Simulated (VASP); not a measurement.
# Sn7O16 (a cell with a defect) in VASP: single point with PBEsol

Aim: the single point of Sn7O16 (a cell with a defect) with PBEsol.

Program: VASP 6.6.1. These are calculated values, not measurements. Logs are shortened: lines on timing, memory, paths and dates and some standing lists are left out, and cuts for length are marked.

**1. The cell of the first run**

The cell holds a defect, 23 atoms: a = 6.744 Å, b = 6.744 Å, c = 8.001 Å, α = 114.92°, β = 114.92°, γ = 90.00°.

**2. Single point, PBEsol, collinear spin**

File INCAR:

```
SYSTEM = Sn7O16
PREC = Accurate
ENCUT = 520
EDIFF = 1E-6
ISMEAR = 0
SIGMA = 0.02
LREAL = Auto
LASPH = .True.
NELM = 150
ALGO = Normal
ISIF = 2
LWAVE = .False.
LCHARG = .True.
ISPIN = 2
MAGMOM = 0 0 0 0 0 0 0 0.167 0 0 0 0.167 0 0 0 0.167 0.167 0 0 0.167 0.167 0 0
LORBIT = 11
GGA = PS
LVHAR = .True.
NBANDS = 118
NELECT = 195.0
KPAR = 4
```

File KPOINTS:

```
Automatic mesh
0
Gamma
  3 3 3
  0 0 0
```

File POSCAR:

```
Sn7O16
1.0
   -4.7684401835      4.7684401835      0.0000000000
   -4.7684401835     -4.7684401835      0.0000000000
    4.7684401835      0.0000000000      6.4247914100
Sn O
7 16
Direct
    0.8711559100      0.3712968773      0.7426751391
    0.1254123393      0.6255472440      0.2511978718
    0.3796501322      0.8797974506      0.7597289442
   -0.0005291401      0.9996566932     -0.0005910520
    0.2513008031      0.2514415569      0.5029958412
    0.5012893397      0.5014114951      0.0029672291
    0.7495548765      0.7496499990      0.4994593508
    0.9413397130      0.1254598984      0.2512103083
    0.1791542069      0.3736020813      0.7484264968
    0.4301832089      0.6248856279      0.2512115036
    0.6818999935      0.8763551970      0.7539790520
    0.3094144226      0.1256120692      0.2511897160
    0.5688909555      0.3747164744      0.7484059429
    0.8206436736      0.6261921797      0.2512000733
    0.0716742950      0.8774851630      0.7540123530
    0.4946929959      0.1970930990     -0.0125912425
    0.7584724319      0.4608681769      0.5149693052
   -0.0001262255      0.6917517107     -0.0004093102
    0.2514810645      0.9433617934      0.5028189710
    0.4923457672      0.7902040072     -0.0125616140
    0.7561907677      0.0539753310      0.5150106129
   -0.0006873261      0.3077355459     -0.0004153553
    0.2509080023      0.5593444638      0.5028165947
```

Potentials or basis: VASP PAW PBE potentials, release 64 (Sn_d, O).

Run with:

```console
> cat potpaw_PBE.64/Sn_d/POTCAR potpaw_PBE.64/O/POTCAR > POTCAR
> mpirun -np 4 vasp_std > vasp.out
```

OUTCAR:

```text
SYSTEM = Sn7O16
   PREC = Accurate
   ENCUT = 520
   EDIFF = 1E-6
   ISMEAR = 0
   LREAL = Auto
   LASPH = .True.
   NELM = 150
   ISIF = 2
   ISPIN = 2
   LORBIT = 11
   GGA = PS
   NELECT = 195.0

 ion  position               nearest neighbor table
   1  0.871  0.371  0.743-  17 2.01  21 2.01   9 2.06  13 2.06  18 2.10  22 2.10   2 3.27   5 3.71
                             5 3.71   7 3.72   7 3.72   4 3.75   4 3.75
   2  0.125  0.626  0.251-  10 2.06  14 2.06  18 2.07  22 2.07  19 2.07  23 2.07   1 3.27   3 3.27
                             6 3.73   7 3.73   6 3.73   7 3.73   4 3.74   5 3.74   4 3.74   5 3.74
   3  0.380  0.880  0.760-  16 2.01  20 2.01  15 2.06  11 2.06  23 2.10  19 2.10   2 3.27   4 3.71
                             4 3.71   6 3.72   6 3.72   5 3.75   5 3.75
   4  0.999  1.000  0.999-  12 2.04   8 2.04  11 2.05  15 2.05  22 2.08  18 2.08   7 3.21   5 3.24
                             3 3.71   3 3.71   2 3.74   2 3.74   1 3.75   1 3.75
   5  0.251  0.251  0.503-  12 2.04   8 2.04  13 2.05   9 2.05  19 2.08  23 2.08   6 3.21   4 3.24
                             1 3.71   1 3.71   2 3.74   2 3.74   3 3.75   3 3.75
   6  0.501  0.501  0.003-  16 2.00  20 2.00  14 2.07  10 2.07   9 2.10  13 2.10   7 3.19   5 3.21
                             3 3.72   3 3.72   2 3.73   2 3.73
   7  0.750  0.750  0.499-  17 2.00  21 2.00  14 2.07  10 2.07  15 2.10  11 2.10   6 3.19   4 3.21
                             1 3.72   1 3.72   2 3.73   2 3.73
   8  0.941  0.125  0.251-   4 2.04   5 2.04
   9  0.179  0.374  0.748-   5 2.05   1 2.06   6 2.10
  10  0.430  0.625  0.251-   2 2.06   6 2.07   7 2.07
  11  0.682  0.876  0.754-   4 2.05   3 2.06   7 2.10
  12  0.309  0.126  0.251-   5 2.04   4 2.04
  13  0.569  0.375  0.748-   5 2.05   1 2.06   6 2.10
  14  0.821  0.626  0.251-   2 2.06   6 2.07   7 2.07
  15  0.072  0.877  0.754-   4 2.05   3 2.06   7 2.10
  16  0.495  0.197  0.987-   6 2.00   3 2.01
  17  0.758  0.461  0.515-   7 2.00   1 2.01
  18  1.000  0.692  1.000-   2 2.07   4 2.08   1 2.10
  19  0.251  0.943  0.503-   2 2.07   5 2.08   3 2.10
  20  0.492  0.790  0.987-   6 2.00   3 2.01
  21  0.756  0.054  0.515-   7 2.00   1 2.01
  22  0.999  0.308  1.000-   2 2.07   4 2.08   1 2.10
  23  0.251  0.559  0.503-   2 2.07   5 2.08   3 2.10

  LATTYP: Found a body centered tetragonal cell.
 ALAT       =     6.7435927789
 C/A-ratio  =     1.9054505872

  Lattice vectors:

 A1 = (   0.0000000000,   4.7684401835,  -6.4247914100)
 A2 = (   0.0000000000,  -4.7684401835,  -6.4247914100)
 A3 = (  -4.7684401835,   0.0000000000,   6.4247914100)

Analysis of symmetry for initial positions (statically):
=====================================================================
 Subroutine PRICEL returns:
 Original cell was already a primitive cell.

 Routine SETGRP: Setting up the symmetry group for a
 body centered tetragonal supercell.

 Subroutine GETGRP returns: Found  1 space group operations
 (whereof  1 operations were pure point group operations)
 out of a pool of 16 trial point group operations.

The static configuration has the point symmetry C_1 .

Analysis of symmetry for dynamics (positions and initial velocities):
=====================================================================
 Subroutine PRICEL returns:
 Original cell was already a primitive cell.

 Routine SETGRP: Setting up the symmetry group for a
 body centered tetragonal supercell.

 Subroutine GETGRP returns: Found  1 space group operations
 (whereof  1 operations were pure point group operations)
 out of a pool of 16 trial point group operations.

The dynamic configuration has the point symmetry C_1 .

Analysis of structural, dynamic, and magnetic symmetry:
=====================================================================
 Subroutine PRICEL returns:
 Original cell was already a primitive cell.

 Routine SETGRP: Setting up the symmetry group for a
 body centered tetragonal supercell.

 Subroutine GETGRP returns: Found  1 space group operations
 (whereof  1 operations were pure point group operations)
 out of a pool of 16 trial point group operations.

The overall configuration has the point symmetry C_1 .

 Subroutine INISYM returns: Found  1 space group operations
 (whereof  1 operations are pure point group operations),
 and found     1 'primitive' translations

----------------------------------------------------------------------------------------

                                     Primitive cell

[... 111 lines left out ...]
 SYSTEM =  Sn7O16
   PREC   = accura    normal or accurate (medium, high low for compatibility)
   ISTART =      0    job   : 0-new  1-cont  2-samecut
   ICHARG =      2    charge: 1-file 2-atom 10-const
   ISPIN  =      2    spin polarized calculation?
   LNONCOLLINEAR =      F non collinear calculations
   LSORBIT =      F    spin-orbit coupling
   LASPH  =      T    aspherical Exc in radial PAW
   ENCUT  =  520.0 eV  38.22 Ry    6.18 a.u.  12.54 12.54 14.88*2*pi/ulx,y,z
   NELM   =    150;   NELMIN=  2; NELMDL= -5     # of ELM steps
   EDIFF  = 0.1E-05   stopping-criterion for ELM
   LREAL  =      T    real-space projection
   EDIFFG = 0.1E-04   stopping-criterion for IOM
   NSW    =      0    number of steps for IOM
   IBRION =     -1    ionic relax: 0-MD 1-quasi-New 2-CG
   NFREE  =      0    steps in history (QN), initial steepest desc. (CG)
   ISIF   =      2    stress and relaxation
   ISYM   =      2    0-nonsym 1-usesym 2-fastsym
   POTIM  = 0.5000    time-step for ionic-motion
   TEBEG  =    0.0;   TEEND  =   0.0 temperature during run
   PSTRESS=    0.0 pullay stress
   NELECT =     195.0000    total number of electrons
   NUPDOWN=      -1.0000    fix difference up-down
   EMIN   =  10.00;   EMAX   =-10.00  energy-range for DOS
   EFERMI =   0.00;   METHOD = LEGACY
   ISMEAR =     0;   SIGMA  =   0.02  broadening in eV -4-tet -1-fermi 0-gaus
   EFERMI_NEDOS =   21; number of points for ismear=-14 and -15
   IALGO  =     38    algorithm
   IMIX   =      4    mixing-type and parameters
     AMIX     =   0.40;   BMIX     =  1.00
     AMIX_MAG =   1.60;   BMIX_MAG =  1.00
  volume/ion in A,a.u.               =      12.70        85.73
  Fermi-wavevector in a.u.,A,eV,Ry     =   1.430669  2.703572 27.848588  2.046813
  Thomas-Fermi vector in A             =   2.550489
   LORBIT       =     11    0 simple, 1 ext, 2 COOP (PROOUT), +10 PAW based schemes
   GGA     = PS    functional components
   LHFCALC =     F    Hartree Fock is set to
   AEXX    =    0.0000 exact exchange contribution
   IVDW    =     0    specifies the selected vdW correction
   LEPSILON=     F    determine dielectric tensor
   LRPA    =     F    only Hartree local field effects (RPA)
 spin polarized calculation
 Gauss-broadening in eV      SIGMA  =   0.02
  energy-cutoff  :      520.00
  volume of cell :      292.17
 maximum number of plane-waves:      7882
 NGX is ok and might be reduce to    50

 number of electron     195.0000032 magnetization       2.9768067

 Free energy of the ion-electron system (eV)
  ---------------------------------------------------
  ext. energy  EPLUGINS =         0.00000000
  ---------------------------------------------------
  free energy    TOTEN  =      -137.74140234 eV

  energy without entropy =     -137.73808724  energy(sigma->0) =     -137.73974479

 E-fermi :   4.3662     XC(G=0): -11.0243

 val. band max:        4.3648272370   @ k =   0.0000  -0.3333  -0.3333
 cond. band min:       4.3795314935   @ k =   0.3333  -0.3333   0.3333
 fundamental gap:      0.0147042565
 Fermi energy:         4.3661941637

 spin component 1

 k-point     1 :       0.0000    0.0000    0.0000
  band No.  band energies     occupation
      1     -16.5106      1.00000
      2     -16.3655      1.00000
      3     -16.1850      1.00000
      4     -16.1076      1.00000
      5     -16.0706      1.00000
      6     -16.0106      1.00000
[... 1557 lines left out ...]
    108      11.9810      0.00000
    109      12.7011      0.00000
 Fermi energy:         4.3661941637

 spin component 2

 k-point     1 :       0.0000    0.0000    0.0000
  band No.  band energies     occupation
      1     -16.4766      1.00000
      2     -16.2974      1.00000
      3     -16.1750      1.00000
      4     -16.0580      1.00000
      5     -16.0500      1.00000
      6     -15.9911      1.00000
[... 1557 lines left out ...]
    108      12.0306      0.00000
    109      12.7368      0.00000
 [bands above 109 left out]

------------------------ aborting loop because EDIFF is reached ----------------------------------------

  FORCE on cell =-STRESS in cart. coord.  units (eV):
  Direction    XX          YY          ZZ          XY          YZ          ZX
  --------------------------------------------------------------------------------------
  -------------------------------------------------------------------------------------
  Total       15.2320691     15.2881423     15.4461862     -0.8288658      0.0176336     -0.0003132
  in kB       83.5271722     83.8346574     84.7013128     -4.5452013      0.0966964     -0.0017177
  external PRESSURE =      84.0210474 kB  Pullay stress =       0.0000000 kB

 VOLUME and BASIS-vectors are now :
 -----------------------------------------------------------------------------
  energy-cutoff  :      520.00
  volume of cell :      292.17
      direct lattice vectors                 reciprocal lattice vectors
    -4.768440184  4.768440184  0.000000000    -0.104856091  0.104856091  0.077823538
    -4.768440184 -4.768440184  0.000000000    -0.104856091 -0.104856091  0.077823538
     4.768440184  0.000000000  6.424791410     0.000000000  0.000000000  0.155647076

 POSITION                                       TOTAL-FORCE (eV/Angst)
 -----------------------------------------------------------------------------------
     -2.38316      2.38355      4.77153         0.009642      0.000173      0.008176
     -2.38308     -2.38486      1.61389        -0.001102      0.004042     -0.002601
     -2.38288     -2.38492      4.88110         0.004022      0.002564     -0.002985
     -4.76710     -0.00089      6.42099        -0.000989     -0.000585     -0.018790
      0.00121     -0.00067      3.23164         0.000993     -0.009187      0.018866
     -4.76717     -0.00058      0.01906        -0.000578     -0.004042      0.021818
[... 15 lines left out ...]
     -1.46612      3.29774      6.42212         0.003971      0.004666     -0.006371
     -1.46599     -1.47076      3.23049         0.004126      0.008742      0.006440
 -----------------------------------------------------------------------------------
    total drift:                                0.018736     -0.006730      0.003065

  FREE ENERGIE OF THE ION-ELECTRON SYSTEM (eV)
  ---------------------------------------------------
  free  energy   TOTEN  =      -137.7414023426 eV

  energy  without entropy=     -137.7380872432  energy(sigma->0) =     -137.73974479

 total charge

# of ion       s       p       d       tot
------------------------------------------
    1        0.893   1.128  10.401  12.423
    2        0.891   1.103  10.377  12.371
    3        0.893   1.128  10.401  12.423
    4        0.902   1.130  10.389  12.421
    5        0.902   1.130  10.389  12.421
    6        0.902   1.131  10.396  12.429
[... 15 lines left out ...]
   22        1.558   3.481   0.000   5.039
   23        1.558   3.481   0.000   5.039
--------------------------------------------------
tot         31.350  62.848  72.750 166.947

 magnetization (x)

# of ion       s       p       d       tot
------------------------------------------
    1       -0.007  -0.008  -0.000  -0.015
    2       -0.001  -0.002  -0.000  -0.003
    3       -0.007  -0.008  -0.000  -0.015
    4       -0.012  -0.013   0.007  -0.017
    5       -0.012  -0.013   0.007  -0.017
    6       -0.007  -0.007   0.002  -0.012
[... 15 lines left out ...]
   22       -0.001   0.016   0.000   0.015
   23       -0.001   0.016   0.000   0.015
--------------------------------------------------
tot         -0.024   2.467   0.019   2.463
```

Wall time 15 min (4 MPI ranks of Intel Xeon Platinum 8259CL at 2.50GHz (Skylake/Cascade Lake), shared host); peak memory 0.9 GiB.

What came out:

```
Free energy                                           : -137.7414 eV
Largest force                                         : 0.071 eV/Å
Net moment                                            : 2.98 μB per cell
Site moments                                          : Sn -0.01, -0.00, -0.02 (each value once); O +0.47, +0.08, +0.02, +0.30, +0.01 (each value once) μB
Valence electrons inside the program's atomic spheres : Sn 12.42, 12.37, 12.43 (each value once); O 4.90, 5.04, 5.05, 4.96 (each value once)
```

Forces on the atoms (eV/Å):
```
Sn   0.010  0.000  0.008
Sn  -0.001  0.004 -0.003
Sn   0.004  0.003 -0.003
Sn  -0.001 -0.001 -0.019
Sn   0.001 -0.009  0.019
Sn  -0.001 -0.004  0.022
Sn   0.001  0.004 -0.021
O    0.047 -0.047 -0.001
O    0.007 -0.007  0.008
O    0.012 -0.015  0.000
O    0.005 -0.007 -0.005
O   -0.053  0.048  0.000
O   -0.007  0.009  0.009
O   -0.015  0.014  0.000
O   -0.008  0.009 -0.008
O    0.010  0.006  0.033
O    0.008  0.009 -0.032
O   -0.004 -0.004 -0.007
O   -0.007 -0.008  0.005
O   -0.010 -0.009  0.028
O   -0.007 -0.007 -0.033
O    0.004  0.005 -0.006
O    0.004  0.009  0.006
```

Caveat: the cell carries a net charge on a neutralising background, which shifts energy and pressure; the cell is charged against a uniform background, so pressure and absolute levels hang on convention; a moment this small can come from the mesh or the smearing; the PAW data sets were made with another functional, which shifts forces and pressure a little; spin-orbit coupling is left out, which moves the levels of the heavy elements.
